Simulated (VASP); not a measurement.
# Pb33S32 (a cell with a defect) in VASP: notebook

The runs below take Pb33S32 (a cell with a defect) through single point, with PBEsol.

All numbers are computed with VASP 6.6.1; they aren't measurements. Logs are shortened: lines on timing, memory, paths and dates and some standing lists are left out, and cuts for length are marked.

## Step 1: The cell of the first run

The cell holds a defect, 65 atoms: a = 11.800 Å, b = 11.800 Å, c = 11.800 Å, α = 90.00°, β = 90.00°, γ = 90.00°.

## Step 2: Single point, PBEsol

The input, INCAR:

```
SYSTEM = Pb33S32
PREC = Accurate
ENCUT = 520
EDIFF = 1E-6
ISMEAR = -1
SIGMA = 0.05
LREAL = Auto
LASPH = .TRUE.
NELM = 80
ALGO = Normal
ISIF = 2
LWAVE = .FALSE.
LCHARG = .FALSE.
GGA = PS
ISYM = 0
NBANDS = 365
LUSENCCL = .FALSE.
```

The input, KPOINTS:

```
Automatic mesh
0
Gamma
  1 1 1
  0.25 0.25 0.25
```

The input, POSCAR:

```
Pb33S32
1.0
   11.8000000000      0.0000000000      0.0000000000
    0.0000000000     11.8000000000      0.0000000000
    0.0000000000      0.0000000000     11.8000000000
S Pb
32 33
Direct
    0.2501110000      0.9999690000      0.0009790000
    0.2488780000      0.0048310000      0.5011390000
    0.2491540000      0.5003390000      0.0056230000
    0.2345100000      0.5227030000      0.5219060000
    0.7506540000      0.0013750000      0.0020350000
    0.7514820000      0.9970890000      0.5023510000
    0.7511640000      0.5013540000      0.0081630000
    0.7686420000      0.4802790000      0.5248150000
    0.9998110000      0.2502190000      0.0009740000
    0.0046540000      0.2487730000      0.5011330000
    0.0012220000      0.7507720000      0.0020400000
    0.9969120000      0.7513950000      0.5023590000
    0.5002000000      0.2494210000      0.0056990000
    0.5222530000      0.2345790000      0.5219760000
    0.5012200000      0.7514410000      0.0080570000
    0.4798480000      0.7687060000      0.5246850000
    0.0002500000      0.0003250000      0.2522220000
    0.0009810000      0.0010300000      0.7520750000
    0.9999020000      0.5007470000      0.2518980000
    0.0032410000      0.5009340000      0.7543980000
    0.5006250000      0.0002770000      0.2518780000
    0.5008370000      0.0031440000      0.7543870000
    0.5002700000      0.5010610000      0.2229190000
    0.5043240000      0.5040960000      0.7363410000
    0.2422440000      0.2424310000      0.2439420000
    0.2529300000      0.2530200000      0.7480160000
    0.2557250000      0.7448570000      0.2547240000
    0.2476820000      0.7545140000      0.7576090000
    0.7446250000      0.2559750000      0.2546990000
    0.7544170000      0.2477750000      0.7575780000
    0.7580610000      0.7582540000      0.2475420000
    0.7501700000      0.7502740000      0.7520870000
    0.9984480000      0.9986060000      0.9978780000
    0.9991400000      0.9992920000      0.5010090000
    0.9984140000      0.4988450000      0.9969080000
    0.0010120000      0.4996280000      0.5003440000
    0.4986920000      0.9986260000      0.9968930000
    0.4995620000      0.0010590000      0.5003510000
    0.4981750000      0.4984030000      0.9855440000
    0.4136920000      0.4140310000      0.4367640000
    0.2467400000      0.2469390000      0.9999150000
    0.2351240000      0.2352250000      0.5052000000
    0.2483780000      0.7495850000      0.0017730000
    0.2456250000      0.7552840000      0.5028980000
    0.7494050000      0.2485310000      0.0018100000
    0.7549360000      0.2459600000      0.5030280000
    0.7507270000      0.7509090000      0.0022640000
    0.7646670000      0.7647630000      0.5078520000
    0.2472360000      0.9991040000      0.2474650000
    0.2502710000      0.9998820000      0.7517680000
    0.2427270000      0.5001900000      0.2389400000
    0.2533670000      0.5017660000      0.7525530000
    0.7502530000      0.9998160000      0.2488720000
    0.7469190000      0.9990300000      0.7527480000
    0.7553320000      0.4985660000      0.2421790000
    0.7460310000      0.4967780000      0.7549400000
    0.9989700000      0.2473410000      0.2474910000
    0.9997360000      0.2503990000      0.7517740000
    0.9996810000      0.7503520000      0.2488480000
    0.9988920000      0.7471040000      0.7527460000
    0.5000200000      0.2428850000      0.2390110000
    0.5015570000      0.2535550000      0.7525880000
    0.4984050000      0.7555100000      0.2420970000
    0.4966010000      0.7461070000      0.7548640000
    0.5843810000      0.5846780000      0.4439770000
```

Potentials or basis: VASP PAW PBE potentials, release 64 (S, Pb_d).

Started as:

```bash
$ cat potpaw_PBE.64/S/POTCAR potpaw_PBE.64/Pb_d/POTCAR > POTCAR
$ mpirun -np 1 vasp_std > vasp.out
```

OUTCAR:

```text
SYSTEM = Pb33S32
   PREC = Accurate
   ENCUT = 520
   EDIFF = 1E-6
   ISMEAR = -1
   LREAL = Auto
   LASPH = .TRUE.
   NELM = 80
   ISIF = 2
   GGA = PS
   ISYM = 0

 ion  position               nearest neighbor table
   1  0.250  1.000  0.001-  49 2.91  41 2.91  37 2.93  50 2.94  43 2.95  33 2.97
   2  0.249  0.005  0.501-  42 2.72  44 2.94  34 2.95  50 2.96  38 2.96  49 2.99
   3  0.249  0.500  0.006-  51 2.75  43 2.94  39 2.95  35 2.96  52 2.99  41 2.99
   4  0.235  0.523  0.522-  40 2.67  52 2.74  44 2.76  36 2.78  51 3.35  42 3.40
   5  0.751  0.001  0.002-  53 2.91  45 2.92  33 2.92  54 2.94  47 2.96  37 2.97
   6  0.751  0.997  0.502-  48 2.75  34 2.92  46 2.94  54 2.96  38 2.97  53 2.99
[... 14 lines left out ...]
  21  0.501  0.000  0.252-  61 2.87  63 2.89  38 2.93  53 2.95  49 2.99  37 3.01
  22  0.501  0.003  0.754-  37 2.86  54 2.90  62 2.95  50 2.96  38 3.00  64 3.03
  23  0.500  0.501  0.223-  39 2.80  40 2.91  65 2.96  63 3.01  55 3.02  51 3.04  61 3.05
  24  0.504  0.504  0.736-  56 2.86  64 2.87  39 2.94  62 2.96  52 2.97
  25  0.242  0.242  0.244-  57 2.87  49 2.87  41 2.88  51 3.04  61 3.04  42 3.09
  26  0.253  0.253  0.748-  42 2.88  62 2.93  52 2.94  41 2.97  50 2.99  58 2.99
  27  0.256  0.745  0.255-  63 2.87  51 2.90  44 2.93  43 2.99  49 3.00  59 3.02
  28  0.248  0.755  0.758-  43 2.88  50 2.90  60 2.94  64 2.94  52 2.98  44 3.01
  29  0.745  0.256  0.255-  55 2.87  61 2.90  46 2.94  45 2.99  57 3.00  53 3.02
  30  0.754  0.248  0.758-  45 2.88  58 2.90  54 2.94  56 2.94  62 2.99  46 3.00
  31  0.758  0.758  0.248-  53 2.85  59 2.85  47 2.90  63 3.06  55 3.07  48 3.07
  32  0.750  0.750  0.752-  48 2.89  60 2.94  54 2.94  47 2.95  56 2.99  64 2.99
  33  0.998  0.999  0.998-  18 2.90   5 2.92  11 2.93   9 2.97   1 2.97  17 3.00  47 4.13
  34  0.999  0.999  0.501-   6 2.92  12 2.93  17 2.94  10 2.94   2 2.95  18 2.96  48 3.91  42 3.94
                            44 4.09  46 4.10
  35  0.998  0.499  0.997-  20 2.86   7 2.92   9 2.93   3 2.96  11 2.97  19 3.01  51 4.06  55 4.07
                            60 4.11  58 4.12  56 4.13
  36  0.001  0.500  0.500-   8 2.77   4 2.78  19 2.93  10 2.96  12 2.97  20 3.00
  37  0.499  0.999  0.997-  22 2.86  15 2.92   1 2.93  13 2.96   5 2.97  21 3.01  61 4.06  63 4.07
                            54 4.11  50 4.12  64 4.13
  38  0.500  0.001  0.500-  16 2.77  14 2.78  21 2.93   2 2.96   6 2.97  22 3.00
  39  0.498  0.498  0.986-  23 2.80  24 2.94  13 2.95   3 2.95   7 3.00  15 3.00  52 3.99  62 3.99
                            64 3.99  56 3.99
  40  0.414  0.414  0.437-   4 2.67  14 2.67  65 2.85  23 2.91  42 3.09  51 3.25  61 3.25
  41  0.247  0.247  1.000-  25 2.88   9 2.91   1 2.91  26 2.97   3 2.99  13 2.99  51 4.11  61 4.11
                            58 4.13  50 4.13  57 4.13  49 4.13
[... 42 lines left out ...]
  63  0.498  0.756  0.242-  15 2.76  27 2.87  21 2.89  23 3.01  31 3.06  65 3.28  16 3.35  37 4.07
                            43 4.09  47 4.11  49 4.13
  64  0.497  0.746  0.755-  16 2.74  24 2.87  28 2.94  15 2.99  32 2.99  22 3.03  39 3.99  52 4.07
                            37 4.13  43 4.13
  65  0.584  0.585  0.444-  16 2.67   8 2.67  40 2.85  23 2.96  48 3.10  63 3.28  55 3.28

IMPORTANT INFORMATION: All symmetrisations will be switched off!
NOSYMM: (Re-)initialisation of all symmetry stuff for point group C_1.

----------------------------------------------------------------------------------------

                                     Primitive cell

  volume of cell :    1643.0320

  direct lattice vectors                    reciprocal lattice vectors
    11.800000000  0.000000000  0.000000000     0.084745763  0.000000000  0.000000000
     0.000000000 11.800000000  0.000000000     0.000000000  0.084745763  0.000000000
     0.000000000  0.000000000 11.800000000     0.000000000  0.000000000  0.084745763

  length of vectors
    11.800000000 11.800000000 11.800000000     0.084745763  0.084745763  0.084745763

  position of ions in fractional coordinates (direct lattice)
     0.250111000  0.999969000  0.000979000
     0.248878000  0.004831000  0.501139000
     0.249154000  0.500339000  0.005623000
     0.234510000  0.522703000  0.521906000
     0.750654000  0.001375000  0.002035000
     0.751482000  0.997089000  0.502351000
[... 57 lines left out ...]
     0.496601000  0.746107000  0.754864000
     0.584381000  0.584678000  0.443977000

  ion indices of the primitive-cell ions
   primitive index   ion index
                 1           1
                 2           2
                 3           3
                 4           4
                 5           5
                 6           6
[... 57 lines left out ...]
                64          64
                65          65

----------------------------------------------------------------------------------------

 KPOINTS: Automatic mesh

Automatic generation of k-mesh.
 Grid dimensions read from file:
 generate k-points for:    1    1    1

 Generating k-lattice:

  Cartesian coordinates                     Fractional coordinates (reciprocal lattice)
     0.084745763  0.000000000  0.000000000     1.000000000  0.000000000  0.000000000
     0.000000000  0.084745763  0.000000000     0.000000000  1.000000000  0.000000000
     0.000000000  0.000000000  0.084745763     0.000000000  0.000000000  1.000000000

  Length of vectors
     0.084745763  0.084745763  0.084745763

  Shift w.r.t. Gamma in fractional coordinates (k-lattice)
     0.250000000  0.250000000  0.250000000

 Subroutine IBZKPT returns following result:
 ===========================================

 Found      4 irreducible k-points:

 Following reciprocal coordinates:
            Coordinates               Weight
  0.250000  0.250000  0.250000      2.000000
 -0.250000  0.250000  0.250000      2.000000
 -0.250000 -0.250000  0.250000      2.000000
  0.250000 -0.250000  0.250000      2.000000
   k-points           NKPTS =      4   k-points in BZ     NKDIM =      4   number of bands    NBANDS=    365
   number of dos      NEDOS =    301   number of ions     NIONS =     65
   total plane-waves  NPLWV = 729000
   dimension x,y,z NGX =    90 NGY =   90 NGZ =   90
   dimension x,y,z NGXF=   180 NGYF=  180 NGZF=  180
   ions per type =              32  33
   NGX,Y,Z   is equivalent  to a cutoff of  12.68, 12.68, 12.68 a.u.
   NGXF,Y,Z  is equivalent  to a cutoff of  25.36, 25.36, 25.36 a.u.
 SYSTEM =  Pb33S32
   PREC   = accura    normal or accurate (medium, high low for compatibility)
   ISTART =      0    job   : 0-new  1-cont  2-samecut
   ICHARG =      2    charge: 1-file 2-atom 10-const
   ISPIN  =      1    spin polarized calculation?
   LNONCOLLINEAR =      F non collinear calculations
   LSORBIT =      F    spin-orbit coupling
   LASPH  =      T    aspherical Exc in radial PAW
   ENCUT  =  520.0 eV  38.22 Ry    6.18 a.u.  21.94 21.94 21.94*2*pi/ulx,y,z
   NELM   =     80;   NELMIN=  2; NELMDL= -5     # of ELM steps
   EDIFF  = 0.1E-05   stopping-criterion for ELM
   LREAL  =      T    real-space projection
   EDIFFG = 0.1E-04   stopping-criterion for IOM
   NSW    =      0    number of steps for IOM
   IBRION =     -1    ionic relax: 0-MD 1-quasi-New 2-CG
   NFREE  =      0    steps in history (QN), initial steepest desc. (CG)
   ISIF   =      2    stress and relaxation
   ISYM   =      0    0-nonsym 1-usesym 2-fastsym
   POTIM  = 0.5000    time-step for ionic-motion
   TEBEG  =    0.0;   TEEND  =   0.0 temperature during run
   PSTRESS=    0.0 pullay stress
   NELECT =     654.0000    total number of electrons
   NUPDOWN=      -1.0000    fix difference up-down
   EMIN   =  10.00;   EMAX   =-10.00  energy-range for DOS
   EFERMI =   0.00;   METHOD = LEGACY
   ISMEAR =    -1;   SIGMA  =   0.05  broadening in eV -4-tet -1-fermi 0-gaus
   EFERMI_NEDOS =   21; number of points for ismear=-14 and -15
   IALGO  =     38    algorithm
   IMIX   =      4    mixing-type and parameters
     AMIX     =   0.40;   BMIX     =  1.00
     AMIX_MAG =   1.60;   BMIX_MAG =  1.00
  volume/ion in A,a.u.               =      25.28       170.58
  Fermi-wavevector in a.u.,A,eV,Ry     =   1.204256  2.275713 19.731604  1.450232
  Thomas-Fermi vector in A             =   2.339986
   LORBIT       =      0    0 simple, 1 ext, 2 COOP (PROOUT), +10 PAW based schemes
   GGA     = PS    functional components
   LHFCALC =     F    Hartree Fock is set to
   AEXX    =    0.0000 exact exchange contribution
   IVDW    =     0    specifies the selected vdW correction
   LEPSILON=     F    determine dielectric tensor
   LRPA    =     F    only Hartree local field effects (RPA)
 non-spin polarized calculation
  energy-cutoff  :      520.00
  volume of cell :     1643.03
 maximum number of plane-waves:     44287
 NGX is ok and might be reduce to    90

 number of electron     654.0000018 magnetization

 Free energy of the ion-electron system (eV)
  ---------------------------------------------------
  ext. energy  EPLUGINS =         0.00000000
  ---------------------------------------------------
  free energy    TOTEN  =      -303.60760058 eV

  energy without entropy =     -303.60640981  energy(sigma->0) =     -303.60700520

 E-fermi :   6.6869     XC(G=0): -10.0454

 val. band max:        6.3408435573   @ k =  -0.2500   0.2500   0.2500
 cond. band min:       7.0383459014   @ k =   0.2500  -0.2500   0.2500
 fundamental gap:      0.6975023441
 Fermi energy:         6.6869466428

 k-point     1 :       0.2500    0.2500    0.2500
  band No.  band energies     occupation
      1     -11.0188      2.00000
      2     -10.8897      2.00000
      3     -10.8596      2.00000
      4     -10.8500      2.00000
      5     -10.8483      2.00000
      6     -10.8430      2.00000
[... 1357 lines left out ...]
    338       7.8158      0.00000
    339       7.8667      0.00000
 [bands above 339 left out]

------------------------ aborting loop because EDIFF is reached ----------------------------------------

  FORCE on cell =-STRESS in cart. coord.  units (eV):
  Direction    XX          YY          ZZ          XY          YZ          ZX
  --------------------------------------------------------------------------------------
  -------------------------------------------------------------------------------------
  Total       19.9791109     19.9803898     17.6084634      0.9468983      0.1345911      0.1361168
  in kB       19.4823220     19.4835692     17.1706217      0.9233533      0.1312444      0.1327322
  external PRESSURE =      18.7121710 kB  Pullay stress =       0.0000000 kB

 VOLUME and BASIS-vectors are now :
 -----------------------------------------------------------------------------
  energy-cutoff  :      520.00
  volume of cell :     1643.03
      direct lattice vectors                 reciprocal lattice vectors
    11.800000000  0.000000000  0.000000000     0.084745763  0.000000000  0.000000000
     0.000000000 11.800000000  0.000000000     0.000000000  0.084745763  0.000000000
     0.000000000  0.000000000 11.800000000     0.000000000  0.000000000  0.084745763

 POSITION                                       TOTAL-FORCE (eV/Angst)
 -----------------------------------------------------------------------------------
      2.95131     11.79963      0.01155        -0.019011     -0.016661     -0.010148
      2.93676      0.05701      5.91344        -0.019505      0.000751     -0.023748
      2.94002      5.90400      0.06635        -0.015435     -0.024565     -0.011772
      2.76722      6.16790      6.15849        -0.023936     -0.035109     -0.004681
      8.85772      0.01623      0.02401        -0.012430     -0.010594     -0.002901
      8.86749     11.76565      5.92774         0.006599     -0.032285     -0.022276
[... 57 lines left out ...]
      5.85989      8.80406      8.90740         0.031399      0.035271      0.017185
      6.89570      6.89920      5.23893         0.022213      0.014177     -0.034483
 -----------------------------------------------------------------------------------
    total drift:                                0.010816      0.015258     -0.004269

  FREE ENERGIE OF THE ION-ELECTRON SYSTEM (eV)
  ---------------------------------------------------
  free  energy   TOTEN  =      -303.6076005801 eV

  energy  without entropy=     -303.6064098149  energy(sigma->0) =     -303.60700520
```

Wall time 3.8 min (1 × NVIDIA H100 80GB with 1 thread of AMD EPYC 7R13 (Zen 3), shared host); peak memory 2.8 GiB.

Results:

```
Free energy            : -303.6076 eV
Pressure               : 1.9 GPa
Largest force          : 0.109 eV/Å
Band gap on the k mesh : 0.70 eV
```

Forces in eV/Å, atoms in the order of the input:
```
S   -0.019 -0.017 -0.010
S   -0.020  0.001 -0.024
S   -0.015 -0.025 -0.012
S   -0.024 -0.035 -0.005
S   -0.012 -0.011 -0.003
S    0.007 -0.032 -0.022
S   -0.017 -0.014 -0.009
S   -0.018  0.008 -0.061
S   -0.016 -0.019 -0.010
S   -0.003 -0.016 -0.023
S   -0.010 -0.012 -0.004
S   -0.035  0.009 -0.023
S   -0.025 -0.015 -0.011
S   -0.033 -0.021 -0.010
S   -0.016 -0.017 -0.011
S    0.009 -0.018 -0.056
S   -0.007 -0.006 -0.022
S   -0.015 -0.013 -0.007
S   -0.008 -0.028 -0.022
S   -0.016 -0.021  0.001
S   -0.028 -0.004 -0.021
S   -0.020 -0.016  0.001
S    0.028  0.020  0.026
S   -0.082 -0.072 -0.004
S   -0.013 -0.013  0.005
S   -0.029 -0.027  0.010
S   -0.035  0.014 -0.020
S   -0.008 -0.022  0.004
S    0.015 -0.036 -0.018
S   -0.023 -0.008  0.005
S   -0.009 -0.008  0.016
S   -0.030 -0.029 -0.023
Pb   0.022  0.021  0.022
Pb   0.016  0.013  0.006
Pb   0.023  0.022  0.013
Pb   0.010  0.007  0.020
Pb   0.023  0.025  0.012
Pb   0.011  0.013  0.020
Pb   0.046  0.042 -0.003
Pb   0.016  0.002  0.017
Pb   0.020  0.016  0.006
Pb  -0.007 -0.010  0.029
Pb   0.015  0.017  0.016
Pb   0.041 -0.015  0.019
Pb   0.016  0.017  0.015
Pb  -0.014  0.039  0.017
Pb   0.012  0.013  0.013
Pb   0.003  0.002 -0.013
Pb   0.019  0.004  0.022
Pb   0.020  0.011  0.020
Pb  -0.007  0.031  0.016
Pb   0.017  0.023 -0.003
Pb   0.017  0.009  0.003
Pb   0.020  0.024  0.011
Pb  -0.010  0.013  0.004
Pb   0.038  0.029  0.015
Pb   0.001  0.018  0.022
Pb   0.010  0.023  0.021
Pb   0.005  0.020  0.006
Pb   0.025  0.018  0.012
Pb   0.030 -0.002  0.019
Pb   0.022  0.017 -0.003
Pb   0.012 -0.008  0.004
Pb   0.031  0.035  0.017
Pb   0.022  0.014 -0.034
```

Caveat: the PAW data sets were made with another functional, which shifts forces and pressure a little; spin-orbit coupling is left out, which moves the levels of the heavy elements.

[end of part 1 of 2]
